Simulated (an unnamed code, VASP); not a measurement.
## One calculation of HfPdSe4, two programs

File INCAR:

```
SYSTEM = HfPdSe4
PREC     = Accurate       ! precision mode
ENCUT    = 500            ! plane-wave cutoff, eV
EDIFF    = 1E-7           ! SCF threshold, eV
ISMEAR   = 0              ! smearing method
SIGMA    = 0.1            ! smearing width, eV
LREAL    = .FALSE.        ! projectors in reciprocal space
LASPH    = .TRUE.         ! aspherical terms in the spheres
NELM     = 120            ! most SCF steps
ALGO     = Normal         ! electronic algorithm
ISIF     = 3              ! what is computed and relaxed
LWAVE    = .FALSE.        ! write WAVECAR
LCHARG   = .FALSE.        ! write CHGCAR
GGA      = PE             ! functional
IBRION   = 2              ! ionic algorithm
NSW      = 100            ! ionic steps
EDIFFG   = -0.01          ! ionic threshold
GGA_COMPAT= .FALSE.      
NELMIN   = 4
```

The input KPOINTS:

```
regular mesh
0
G
  8 8 8
  0 0 0
```

POSCAR

```
HfPdSe4
1.0
   -3.0857877099      3.0857877099      3.1683128244
    3.0857877099     -3.0857877099      3.1683128244
    3.0857877099      3.0857877099     -3.1683128244
Hf Pd Se
1 1 4
Direct
    0.5000000000      0.5000000000      0.0000000000
    0.0000000000      0.0000000000      0.0000000000
    0.9191040815      0.4191040815      0.8382081631
    0.5808959185      0.0808959185      0.1617918369
    0.0808959185      0.9191040815      0.5000000000
    0.4191040815      0.5808959185      0.5000000000
```

Input for the unnamed code:

```yaml
crystal:
  lattice:
    - [-3.0857877099, 3.0857877099, 3.1683128244]
    - [3.0857877099, -3.0857877099, 3.1683128244]
    - [3.0857877099, 3.0857877099, -3.1683128244]
  atoms:
    - { symbol: Hf, position: [0.5, 0.5, 0.0] }
    - { symbol: Pd, position: [0.0, 0.0, 0.0] }
    - { symbol: Se, position: [0.9191040815, 0.4191040815, 0.8382081631] }
    - { symbol: Se, position: [0.5808959185, 0.0808959185, 0.1617918369] }
    - { symbol: Se, position: [0.0808959185, 0.9191040815, 0.5] }
    - { symbol: Se, position: [0.4191040815, 0.5808959185, 0.5] }
basis:
  ecutwfc: 420
kpoints:
  mp_grid: { grid: [8, 8, 8] }
hamiltonian:
  xc: pbe
scf:
  occupations: { method: gaussian, width: 0.1 }
output:
  forces: true
  stress: true
  eigenvalues: true
  write_density: true
  write_potential: true
  elf: true
  volumetric_format: npy
relax:
  adjacent_minimum: "off"
  f_tol: 0.01
  max_steps: 80
  cell: { stress_tol: 0.05 }
```

Change from the starting cell: species swapped into the MnFeSn4 type (I422, No. 97).

Alike in both runs: task relaxation of cell and atoms; functional PBE; k mesh 8 × 8 × 8; occupations gaussian, width 0.1 eV; no spin polarisation.

|  | VASP | unnamed code |
| --- | --- | --- |
| version | VASP 6.6.1 | unnamed code |
| potentials or method | VASP PAW PBE potentials, release 64 (Hf_pv, Pd, Se) | scalar-relativistic, plane waves, PAW |
| plane-wave cutoff (eV) | 500 | 420 |
| valence electrons in the cell | 44 | 108 |

```tsv
	VASP	unnamed code	unnamed code less VASP
gap on the k mesh at the Fermi level, each at its own relaxed structure (eV)	none	none	-
relaxed volume (Å³/atom)	20.07	20.13	+0.064
relaxed length of the cell vector where the two differ most in proportion (Å)	5.389	5.394	+0.0057
```

A gap of «none» marks a metal or a gap that the smearing closes. VASP's potentials hold 44 valence electrons a cell and the unnamed code's 108, so a difference there can come from the potentials and not from the codes.

Neither program's run includes spin-orbit coupling.

How long it took:

- unnamed code: 69 s of wall time on 1 thread of an AMD EPYC 9R45 (Zen 5), started by `dft run input.yaml --threads 1 --pin off --max-ram 2560MiB --backend cpu --events-out ev --progress --plain --runs-dir out`.

Each run was timed once on a shared host, so it is rough. The unnamed code's time covers its whole relaxation, of 4 steps. The unnamed code was a development build.
